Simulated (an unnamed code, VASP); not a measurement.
Two plane-wave programs on MgZn2TeS2

```
CELL_PARAMETERS angstrom
3.77901 0.00000 0.00000
0.00000 3.77901 0.00000
0.00000 0.00000 10.98701
ATOMIC_POSITIONS crystal
Mg 0.00000 0.00000 0.00000
Zn 0.50000 0.00000 0.58993
Zn 0.00000 0.50000 0.41007
Te 0.50000 0.50000 0.00000
S 0.50000 0.00000 0.37656
S 0.00000 0.50000 0.62344
```

Change from the starting cell: species swapped into the Nd2FeSi2Ru type (P-4m2, No. 115).

Alike in both runs: functional PBE; k mesh 10 × 10 × 4; occupations gaussian, width 0.1 eV; no spin polarisation.

The unnamed code relaxed the structure, and its values are those at the end. VASP's run is a single point on that final structure, the one shown.

|  | VASP | unnamed code |
| --- | --- | --- |
| version | VASP 6.6.1 | unnamed code |
| potentials or method | VASP PAW PBE potentials, release 64 (Mg, Zn, Te, S) | scalar-relativistic, plane waves, PAW |
| plane-wave cutoff (eV) | 520 | 420 |
| valence electrons in the cell | 44 | 62 |

The unnamed code gave:

```
gap on the k mesh at the Fermi level (eV) : 0.08
least direct gap on the mesh (eV)         : 0.38
pressure (GPa)                            : 0.0
rms of the force components (eV/Å)        : 0.002
```

**Question.** What did VASP give for the same quantities?

**Answer.** gap on the k mesh at the Fermi level (eV): 0.07; least direct gap on the mesh (eV): 0.37; pressure (GPa): 0.0; rms of the force components (eV/Å): 0.011.

VASP's potentials hold 44 valence electrons a cell and the unnamed code's 62, so a difference there can come from the potentials and not from the codes.

Neither program's run includes spin-orbit coupling.

Time and hardware:

- unnamed code: 83 s of wall time on 1 thread of an Arm Neoverse V2, started by `dft run input.yaml --threads 1 --pin off --max-ram 2560MiB --backend cpu --events-out ev --progress --plain --runs-dir out`.

Each run was timed once on a shared host, so it is rough. The unnamed code's time covers its whole relaxation, of 2 steps. The unnamed code was a development build. These times show the scale of the cost.
